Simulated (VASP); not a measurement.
A run of VASP 6.6.1 is set up as follows.

The input INCAR:

```
PREC = Accurate ; ENCUT = 500
EDIFF = 1E-7 ; ISMEAR = 0
SIGMA = 0.15 ; LREAL = F
LASPH = T ; NELM = 200
ALGO = Normal ; ISIF = 3
LWAVE = F ; LCHARG = F
GGA = PE ; IBRION = 2
NSW = 36 ; EDIFFG = -0.08
GGA_COMPAT = F ; NELMIN = 4
LMAXMIX = 6
```

The input KPOINTS:

```
Automatic mesh
0
Gamma
  2 2 2
```

Contents of POSCAR:

```
KPrI4
1.0
    0.0000000000      5.1861700300      5.1861700300
    5.1861700300      0.0000000000      5.1861700300
    5.1861700300      5.1861700300      0.0000000000
K Pr I
1 1 4
Direct
    0.0000000000      0.0000000000      0.0000000000
    0.7500000000      0.7500000000      0.7500000000
    0.8751390300      0.3749536600      0.3749536600
    0.3749536600      0.3749536600      0.3749536600
    0.3749536600      0.8751390300      0.3749536600
    0.3749536600      0.3749536600      0.8751390300
```

Potentials or basis: VASP PAW PBE potentials, release 64 (K_sv, Pr_3, I), 4f in core.

Run with:

```bash
$ cat potpaw_PBE.64/K_sv/POTCAR potpaw_PBE.64/Pr_3/POTCAR potpaw_PBE.64/I/POTCAR > POTCAR
$ mpirun -np 1 vasp_std > vasp.out
```

**Question.** Predict the relaxed volume.

**Answer.** 42.72 Å³/atom.

**Question.** What does it give for the relaxed cell?

**Answer.** a = 7.130 Å, b = 7.130 Å, c = 7.130 Å, α = 60.00°, β = 60.00°, γ = 60.00°.

**Question.** Predict the band gap on the k mesh.

**Answer.** Zero (bands 24 and 25 overlap by 0.09 eV).

Forces on the atoms (eV/Å):
```
K    0.000  0.000  0.000
Pr   0.000  0.000  0.000
I    0.012 -0.012 -0.012
I    0.012  0.012  0.012
I   -0.012  0.012 -0.012
I   -0.012 -0.012  0.012
```

Caveat: the k points lie up to 0.54 Å⁻¹ apart in the final cell; spin-orbit coupling is left out, which moves the levels of the heavy elements; the 4f electrons are frozen in the core, so they carry no moment and show no levels; the run has no spin polarisation. Spin polarisation is off, so any magnetic state and its effect on volume and gap are missing.

Timing: the PBE cell relaxation behind this (6 atoms in its input) needed 87 s of wall time on one MPI rank of Intel Xeon 6975P-C (Granite Rapids). The host was shared with other jobs, which can slow a run.
